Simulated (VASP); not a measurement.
# Ge (P6_3/mmc) in VASP: single point with PBE

Aim: the single point of Ge with PBE.

Program: VASP 6.6.1. These are calculated values, not measurements. Logs are shortened: lines on timing, memory, paths and dates and some standing lists are left out, and cuts for length are marked.

## Step 1: The cell of the first run

It takes space group P6_3/mmc (No. 194, hexagonal). Conventional cell: a = 4.059 Å, b = 4.059 Å, c = 6.687 Å, α = 90.00°, β = 90.00°, γ = 120.00°. Within 3.3 Å of Ge (site symmetry 3m) lie 4 Ge at 2.49 to 2.51 Å.

This isn't the form of Ge at room conditions, which is diamond.

## Step 2: Single point, PBE

INCAR

```
SYSTEM = Ge
PREC = Accurate
ENCUT = 500
EDIFF = 1E-6
ISMEAR = 0
SIGMA = 0.1
LREAL = .FALSE.
LASPH = .TRUE.
NELM = 120
ALGO = Normal
ISIF = 2
LWAVE = .FALSE.
LCHARG = .TRUE.
GGA = PE
LELF = .TRUE.
LVHAR = .TRUE.
NBANDS = 66
GGA_COMPAT = .FALSE.
```

KPOINTS

```
Automatic mesh
0
G
  4 8 6
  0 0 0
```

POSCAR

```
Ge
1.0
    8.1178376478      0.0000000001      0.0000000000
   -2.0294594120      3.5151268134      0.0000000000
    0.0000000000      0.0000000000      6.6870967039
Ge
8
Direct
    0.3333333333      0.3333333333      0.0626657688
    0.8333333333      0.3333333333      0.0626657688
    0.1666666667      0.6666666667      0.5626657688
    0.6666666667      0.6666666667      0.5626657688
    0.3333333333      0.3333333333      0.4373342312
    0.8333333333      0.3333333333      0.4373342312
    0.1666666667      0.6666666667      0.9373342312
    0.6666666667      0.6666666667      0.9373342312
```

Potentials or basis: VASP PAW PBE potentials, release 64 (Ge_d).

Command:

```
> cat potpaw_PBE.64/Ge_d/POTCAR > POTCAR
> mpirun -np 1 vasp_std > vasp.out
```

OUTCAR:

```text
SYSTEM = Ge
   PREC = Accurate
   ENCUT = 500
   EDIFF = 1E-6
   ISMEAR = 0
   LREAL = .FALSE.
   LASPH = .TRUE.
   NELM = 120
   ISIF = 2
   GGA = PE

 ion  position               nearest neighbor table
   1  0.333  0.333  0.063-   7 2.49   7 2.49   8 2.49   5 2.51
   2  0.833  0.333  0.063-   8 2.49   8 2.49   7 2.49   6 2.51
   3  0.167  0.667  0.563-   5 2.49   5 2.49   6 2.49   7 2.51
   4  0.667  0.667  0.563-   6 2.49   6 2.49   5 2.49   8 2.51
   5  0.333  0.333  0.437-   3 2.49   3 2.49   4 2.49   1 2.51
   6  0.833  0.333  0.437-   4 2.49   4 2.49   3 2.49   2 2.51
   7  0.167  0.667  0.937-   1 2.49   1 2.49   2 2.49   3 2.51
   8  0.667  0.667  0.937-   2 2.49   2 2.49   1 2.49   4 2.51

  Warning from LATTYP: Monoclinic adjustment (A1->A3, A2->A1, A3->A2)!
  LATTYP: Found a simple orthorhombic cell.
 ALAT       =     4.0589188239
 B/A-ratio  =     1.6475068840
 C/A-ratio  =     1.7320508076

  Lattice vectors:

 A1 = (  -2.0294594120,   3.5151268134,   0.0000000000)
 A2 = (   0.0000000000,   0.0000000000,   6.6870967039)
 A3 = (   6.0883782358,   3.5151268135,   0.0000000000)

Analysis of symmetry for initial positions (statically):
=====================================================================
 Subroutine PRICEL returns following result:

  LATTYP: Found a hexagonal cell.
 ALAT       =     4.0589188239
 C/A-ratio  =     1.6475068840

  Lattice vectors:

 A1 = (   4.0589188239,   0.0000000001,   0.0000000000)
 A2 = (  -2.0294594120,   3.5151268134,   0.0000000000)
 A3 = (   0.0000000000,   0.0000000000,   6.6870967039)

   2 primitive cells build up your supercell.

 Routine SETGRP: Setting up the symmetry group for a
 simple orthorhombic supercell.

 Subroutine GETGRP returns: Found  8 space group operations
 (whereof  4 operations were pure point group operations)
 out of a pool of  8 trial point group operations.

The static configuration has the point symmetry C_2h.
 The point group associated with its full space group is D_2h.

Analysis of symmetry for dynamics (positions and initial velocities):
=====================================================================
 Subroutine PRICEL returns following result:

  LATTYP: Found a hexagonal cell.
 ALAT       =     4.0589188239
 C/A-ratio  =     1.6475068840

  Lattice vectors:

 A1 = (   4.0589188239,   0.0000000001,   0.0000000000)
 A2 = (  -2.0294594120,   3.5151268134,   0.0000000000)
 A3 = (   0.0000000000,   0.0000000000,   6.6870967039)

   2 primitive cells build up your supercell.

 Routine SETGRP: Setting up the symmetry group for a
 simple orthorhombic supercell.

 Subroutine GETGRP returns: Found  8 space group operations
 (whereof  4 operations were pure point group operations)
 out of a pool of  8 trial point group operations.

The dynamic configuration has the point symmetry C_2h.
 The point group associated with its full space group is D_2h.

 Subroutine INISYM returns: Found  8 space group operations
 (whereof  4 operations are pure point group operations),
 and found     2 'primitive' translations

----------------------------------------------------------------------------------------

                                     Primitive cell

  volume of cell :      95.4089

  direct lattice vectors                    reciprocal lattice vectors
     4.058918824  0.000000000  0.000000000     0.246371027  0.142242379  0.000000000
    -2.029459412  3.515126813  0.000000000    -0.000000000  0.284484758  0.000000000
     0.000000000  0.000000000  6.687096704     0.000000000  0.000000000  0.149541729

  length of vectors
     4.058918824  4.058918824  6.687096704     0.284484758  0.284484758  0.149541729

  position of ions in fractional coordinates (direct lattice)
     0.666666667  0.333333333  0.062665769
     0.333333333  0.666666667  0.562665769
     0.666666667  0.333333333  0.437334231
     0.333333333  0.666666667  0.937334231

  ion indices of the primitive-cell ions
   primitive index   ion index
                 1           1
                 2           3
                 3           5
                 4           7

----------------------------------------------------------------------------------------

 KPOINTS: Automatic mesh

Automatic generation of k-mesh.
 Grid dimensions read from file:
 generate k-points for:    4    8    6

 Generating k-lattice:

  Cartesian coordinates                     Fractional coordinates (reciprocal lattice)
     0.030796378  0.017780297  0.000000000     0.250000000  0.000000000  0.000000000
    -0.000000000  0.035560595  0.000000000    -0.000000000  0.125000000  0.000000000
     0.000000000  0.000000000  0.024923621     0.000000000  0.000000000  0.166666667

  Length of vectors
     0.035560595  0.035560595  0.024923621

  Shift w.r.t. Gamma in fractional coordinates (k-lattice)
     0.000000000  0.000000000  0.000000000

 Subroutine IBZKPT returns following result:
 ===========================================

 Found     52 irreducible k-points:

 Following reciprocal coordinates:
            Coordinates               Weight
  0.000000  0.000000  0.000000      1.000000
  0.250000 -0.000000  0.000000      2.000000
  0.500000 -0.000000  0.000000      1.000000
 -0.000000  0.125000  0.000000      4.000000
  0.250000  0.125000  0.000000      4.000000
 -0.000000  0.250000  0.000000      4.000000
[... 16 lines left out ...]
  0.500000  0.375000  0.166667      8.000000
 -0.000000  0.500000  0.166667      2.000000
 [... further k-points ...]
   k-points           NKPTS =     52   k-points in BZ     NKDIM =     52   number of bands    NBANDS=     66
   number of dos      NEDOS =    301   number of ions     NIONS =      8
   total plane-waves  NPLWV =  90000
   dimension x,y,z NGX =    60 NGY =   30 NGZ =   50
   dimension x,y,z NGXF=   120 NGYF=   60 NGZF=  100
   ions per type =               8
   NGX,Y,Z   is equivalent  to a cutoff of  12.29, 12.29, 12.43 a.u.
   NGXF,Y,Z  is equivalent  to a cutoff of  24.57, 24.57, 24.86 a.u.
 SYSTEM =  Ge
   PREC   = accura    normal or accurate (medium, high low for compatibility)
   ISTART =      0    job   : 0-new  1-cont  2-samecut
   ICHARG =      2    charge: 1-file 2-atom 10-const
   ISPIN  =      1    spin polarized calculation?
   LNONCOLLINEAR =      F non collinear calculations
   LSORBIT =      F    spin-orbit coupling
   LASPH  =      T    aspherical Exc in radial PAW
   ENCUT  =  500.0 eV  36.75 Ry    6.06 a.u.  14.80  7.40 12.19*2*pi/ulx,y,z
   NELM   =    120;   NELMIN=  2; NELMDL= -5     # of ELM steps
   EDIFF  = 0.1E-05   stopping-criterion for ELM
   LREAL  =      F    real-space projection
   EDIFFG = 0.1E-04   stopping-criterion for IOM
   NSW    =      0    number of steps for IOM
   IBRION =     -1    ionic relax: 0-MD 1-quasi-New 2-CG
   NFREE  =      0    steps in history (QN), initial steepest desc. (CG)
   ISIF   =      2    stress and relaxation
   ISYM   =      2    0-nonsym 1-usesym 2-fastsym
   POTIM  = 0.5000    time-step for ionic-motion
   TEBEG  =    0.0;   TEEND  =   0.0 temperature during run
   PSTRESS=    0.0 pullay stress
   NELECT =     112.0000    total number of electrons
   NUPDOWN=      -1.0000    fix difference up-down
   EMIN   =  10.00;   EMAX   =-10.00  energy-range for DOS
   EFERMI =   0.00;   METHOD = LEGACY
   ISMEAR =     0;   SIGMA  =   0.10  broadening in eV -4-tet -1-fermi 0-gaus
   EFERMI_NEDOS =   21; number of points for ismear=-14 and -15
   IALGO  =     38    algorithm
   IMIX   =      4    mixing-type and parameters
     AMIX     =   0.40;   BMIX     =  1.00
     AMIX_MAG =   1.60;   BMIX_MAG =  1.00
  volume/ion in A,a.u.               =      23.85       160.96
  Fermi-wavevector in a.u.,A,eV,Ry     =   1.370696  2.590240 25.562733  1.878808
  Thomas-Fermi vector in A             =   2.496459
   LORBIT       =      0    0 simple, 1 ext, 2 COOP (PROOUT), +10 PAW based schemes
   GGA     = PE    functional components
   LHFCALC =     F    Hartree Fock is set to
   AEXX    =    0.0000 exact exchange contribution
   IVDW    =     0    specifies the selected vdW correction
   LEPSILON=     F    determine dielectric tensor
   LRPA    =     F    only Hartree local field effects (RPA)
 non-spin polarized calculation
 Gauss-broadening in eV      SIGMA  =   0.10
  energy-cutoff  :      500.00
  volume of cell :      190.82
 maximum number of plane-waves:      4888
   NGX = 29   NGY = 15   NGZ = 25

 number of electron     111.9999956 magnetization

 Free energy of the ion-electron system (eV)
  ---------------------------------------------------
  ext. energy  EPLUGINS =         0.00000000
  ---------------------------------------------------
  free energy    TOTEN  =       -35.99030278 eV

  energy without entropy =      -35.98847830  energy(sigma->0) =      -35.98939054

 E-fermi :   4.5012     XC(G=0):  -9.6737

 val. band max:        4.4825879911   @ k =   0.0000   0.0000   0.1667
 cond. band min:       4.6487438968   @ k =   0.0000   0.0000   0.0000
 fundamental gap:      0.1661559057
 Fermi energy:         4.5011608765

 k-point     1 :       0.0000    0.0000    0.0000
  band No.  band energies     occupation
      1     -20.2966      2.00000
      2     -20.2926      2.00000
      3     -20.2892      2.00000
      4     -20.2836      2.00000
      5     -20.2836      2.00000
      6     -20.2696      2.00000
[... 58 lines left out ...]
     65       8.2425      0.00000
     66       8.7994      0.00000

 k-point     2 :       0.2500   -0.0000    0.0000
  band No.  band energies     occupation
      1     -20.3005      2.00000
      2     -20.2923      2.00000
      3     -20.2915      2.00000
      4     -20.2863      2.00000
      5     -20.2818      2.00000
      6     -20.2679      2.00000
[... 1507 lines left out ...]
     65       8.8422      0.00000
     66       9.8024      0.00000

 k-point    24 :      -0.0000    0.5000    0.1667
  band No.  band energies     occupation
      1     -20.2936      2.00000
      2     -20.2936      2.00000
      3     -20.2913      2.00000
      4     -20.2913      2.00000
      5     -20.2861      2.00000
      6     -20.2861      2.00000
[... 58 lines left out ...]
     65       8.7676      0.00000
     66       8.7699      0.00000

 [... further k-points ...]

------------------------ aborting loop because EDIFF is reached ----------------------------------------

  FORCE on cell =-STRESS in cart. coord.  units (eV):
  Direction    XX          YY          ZZ          XY          YZ          ZX
  --------------------------------------------------------------------------------------
  -------------------------------------------------------------------------------------
  Total        0.0193008      0.0194295     -0.0878686     -0.0001115      0.0000000      0.0000000
  in kB        0.1620563      0.1631370     -0.7377771     -0.0009360      0.0000000      0.0000000
  external PRESSURE =      -0.1375279 kB  Pullay stress =       0.0000000 kB

 VOLUME and BASIS-vectors are now :
 -----------------------------------------------------------------------------
  energy-cutoff  :      500.00
  volume of cell :      190.82
      direct lattice vectors                 reciprocal lattice vectors
     8.117837648  0.000000000  0.000000000     0.123185514  0.071121189  0.000000000
    -2.029459412  3.515126813  0.000000000    -0.000000000  0.284484758  0.000000000
     0.000000000  0.000000000  6.687096704     0.000000000  0.000000000  0.149541729

 POSITION                                       TOTAL-FORCE (eV/Angst)
 -----------------------------------------------------------------------------------
      2.02946      1.17171      0.41905        -0.000000     -0.000000      0.006717
      6.08838      1.17171      0.41905        -0.000000     -0.000000      0.006717
      0.00000      2.34342      3.76260         0.000000      0.000000      0.006717
      4.05892      2.34342      3.76260         0.000000      0.000000      0.006717
      2.02946      1.17171      2.92450        -0.000000     -0.000000     -0.006717
      6.08838      1.17171      2.92450        -0.000000     -0.000000     -0.006717
      0.00000      2.34342      6.26804         0.000000      0.000000     -0.006717
      4.05892      2.34342      6.26804         0.000000      0.000000     -0.006717
 -----------------------------------------------------------------------------------
    total drift:                                0.000000     -0.000000     -0.000000

  FREE ENERGIE OF THE ION-ELECTRON SYSTEM (eV)
  ---------------------------------------------------
  free  energy   TOTEN  =       -35.9903027838 eV

  energy  without entropy=      -35.9884782977  energy(sigma->0) =      -35.98939054
```

It took 8.2 min on 1 thread of Intel Xeon 8259CL, shared host; peak memory 0.55 GiB.

What came out:

| Item | Value |
| --- | --- |
| Free energy | -35.9903 eV |
| Pressure | 0.0 GPa |
| Largest force | 0.007 eV/Å |
| Band gap on the k mesh | zero (filled and empty bands touch) |

Forces in eV/Å, atoms in the order of the input:
```
Ge   0.000  0.000  0.007
Ge   0.000  0.000  0.007
Ge   0.000  0.000  0.007
Ge   0.000  0.000  0.007
Ge   0.000  0.000 -0.007
Ge   0.000  0.000 -0.007
Ge   0.000  0.000 -0.007
Ge   0.000  0.000 -0.007
```

Levels at points of the mesh, in eV from the Fermi level:
```tsv
k point	band 53	band 54	band 55	band 56	band 57	band 58	band 59	band 60
(0.00, 0.00, 0.00)	-1.33	-0.35	-0.16	-0.09	0.15	0.15	0.62	1.57
(0.50, 0.00, 0.00)	-1.19	-1.19	-0.74	-0.74	1.02	1.02	1.66	1.66
(0.00, 0.50, 0.00)	-2.59	-2.59	-1.33	-1.33	0.62	0.62	1.57	1.57
(0.50, 0.50, 0.00)	-2.49	-2.49	-2.35	-2.35	2.10	2.10	3.28	3.28
(0.00, 0.00, 0.50)	-0.78	-0.78	-0.78	-0.78	0.56	0.56	0.58	0.58
(0.50, 0.00, 0.50)	-1.66	-1.66	-1.66	-1.66	1.34	1.34	1.34	1.34
(0.00, 0.50, 0.50)	-2.25	-2.25	-2.25	-2.25	0.56	0.56	0.56	0.56
(0.50, 0.50, 0.50)	-2.12	-2.12	-2.12	-2.12	1.53	1.53	1.53	1.53
```

Caveat: semilocal functionals underestimate gaps, and a narrow one can read as zero.

The gap in the log of VASP goes by the Fermi energy; the results here count the filled bands.